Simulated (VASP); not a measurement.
VAsS3:

```
CELL_PARAMETERS angstrom
4.34798 0.00000 0.00000
0.00000 4.34798 0.00000
0.00000 0.00000 4.40247
ATOMIC_POSITIONS crystal
V 0.00000 0.00000 0.00000
As 0.50000 0.50000 0.51500
S 0.50000 0.50000 0.97500
S 0.00000 0.50000 0.48500
S 0.50000 0.00000 0.48500
```

```yaml
Program: VASP 6.6.1
Task: relaxation of cell and atoms
Functional: PBE
Potentials_or_basis: VASP PAW PBE potentials, release 64 (V_sv, As, S)
Cutoff: 600 eV
k_mesh: 4 × 4 × 4
Occupations: gaussian, width 0.1 eV
Spin: collinear spin
Starting_moments: "[3.08, 0.0, -0.12, -0.12, -0.12] μB"
```

At the start: pressure 24.1 GPa; volume 16.65 Å³/atom.

Task: How do energy, volume and symmetry change on relaxing?

Result: Over 50 steps the energy falls by 925.1 meV/atom and the volume is 24.17 Å³/atom (+45.2 %); space group P4mm (No. 99, to 0.1 Å) before and after; moment 2.41 μB per cell.

Step by step:
```csv
step,energy change (eV),largest force (eV/Å),pressure (GPa),volume (Å³)
1,0.0000,3.2400,24.13,83.23
3,-1.2599,0.6134,-2.39,108.54
5,-1.3180,0.7639,0.78,102.58
7,-1.3894,0.9569,-0.42,104.67
9,-1.4686,0.7870,-1.36,107.46
11,-1.5073,0.9438,-1.30,108.20
13,-1.4646,5.5988,2.32,109.57
15,-1.6148,2.1918,-0.26,108.86
17,-1.8553,2.8138,0.19,109.30
19,-2.1154,11.3823,5.32,110.81
21,-2.3083,7.6774,2.63,110.41
23,-2.6435,8.4929,2.95,111.33
25,-2.8716,9.4170,9.85,114.27
27,-3.4361,6.8479,4.92,114.55
29,-3.8974,1.7839,1.29,117.72
31,-3.9890,1.7900,0.56,118.25
33,-4.2631,1.5927,-2.27,120.61
35,-4.2920,1.4477,-3.36,121.91
37,-4.4822,1.0803,-0.86,115.21
39,-4.5146,0.9194,-0.11,114.34
41,-4.5779,0.2902,1.12,114.16
43,-4.6005,0.3582,0.20,116.98
45,-4.6156,0.1996,-0.20,119.44
47,-4.6241,0.2025,-0.08,120.67
49,-4.6255,0.0508,-0.02,120.62
50,-4.6256,0.0399,-0.08,120.87
```

Final structure:
```xyz
5
Lattice="4.5307 0.0000 0.0000 0.0000 4.5307 0.0000 0.0000 0.0000 5.8882" Properties=species:S:1:pos:R:3 pbc="T T T"
V     0.0000    0.0000    1.3734
As    2.2654    2.2654    3.2658
S     2.2654    2.2654    5.4042
S     0.0000    2.2654    2.2208
S     2.2654    0.0000    2.2208
```

Caveat: the k points lie up to 0.35 Å⁻¹ apart in the final cell; the volume moved by over 15 % at a fixed basis, so the end points are rough.

Cost: the PBE cell relaxation behind this (5 atoms in its input) took 59 min of wall time on one MPI rank of AMD EPYC 7R13 (Zen 3). Launch command: `mpirun -np 1 vasp_std > vasp.out`. The host was shared, so the time is rough.
